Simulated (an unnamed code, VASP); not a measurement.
## OF3 in VASP and in the unnamed code

```
O F
1.0
     4.24997    0.00000    0.00000
     0.00000    4.24997    0.00000
     0.00000    0.00000    4.24997
O F
2 6
Direct
  0.00000 0.00000 0.00000
  0.50000 0.50000 0.50000
  0.25000 0.00000 0.50000
  0.50000 0.75000 0.00000
  0.75000 0.00000 0.50000
  0.50000 0.25000 0.00000
  0.00000 0.50000 0.75000
  0.00000 0.50000 0.25000
```

Change from the starting cell: species swapped into the Nb3Te type (Pm-3n, No. 223).

Alike in both runs: task single point; functional PBE; dispersion D3(BJ); k mesh 4 × 4 × 4; occupations gaussian, width 0.1 eV; collinear spin.

|  | VASP | unnamed code |
| --- | --- | --- |
| version | VASP 6.6.1 | unnamed code |
| potentials or method | VASP PAW PBE potentials, release 64 (O, F) | scalar-relativistic, plane waves, PAW |
| plane-wave cutoff (eV) | 520 | 420 |
| valence electrons in the cell | 54 | 54 |

The unnamed code gave:

```
gap on the k mesh at the Fermi level (eV)                     : none
pressure (GPa)                                                : 8.7
net moment per atom (μB)                                      : 1.25
size of the moment on the site where the two differ most (μB) : 2.21
```

**Question.** What did VASP give for the same quantities?

**Answer.** gap on the k mesh at the Fermi level (eV): none; pressure (GPa): 8.0; net moment per atom (μB): 1.25; size of the moment on the site where the two differ most (μB): 1.96.

Site moments also hang on the region over which each program counts them. A gap of «none» marks a metal or a gap that the smearing closes. The unnamed code's warnings: stability check not made.

The k mesh is coarse, so the values compare programs but aren't converged.

Time and hardware:

|  | VASP | unnamed code |
| --- | --- | --- |
| wall time | not given | 14 s |
| run on | 1 core | 1 thread |
| processor | Intel Xeon Platinum 8488C (Sapphire Rapids) | Intel Xeon at 2.5 GHz (Skylake/Cascade Lake) |
| launch command | `mpirun -np 1 vasp_std > vasp.out` | `dft run input.yaml --threads 1 --pin off --max-ram 2560MiB --backend cpu --events-out ev --progress --plain --runs-dir out` |

Each time is that of a single run on a shared host, so it is rough. A run may also have computed things that aren't shown. The unnamed code was a development build. These times show the scale of the cost.
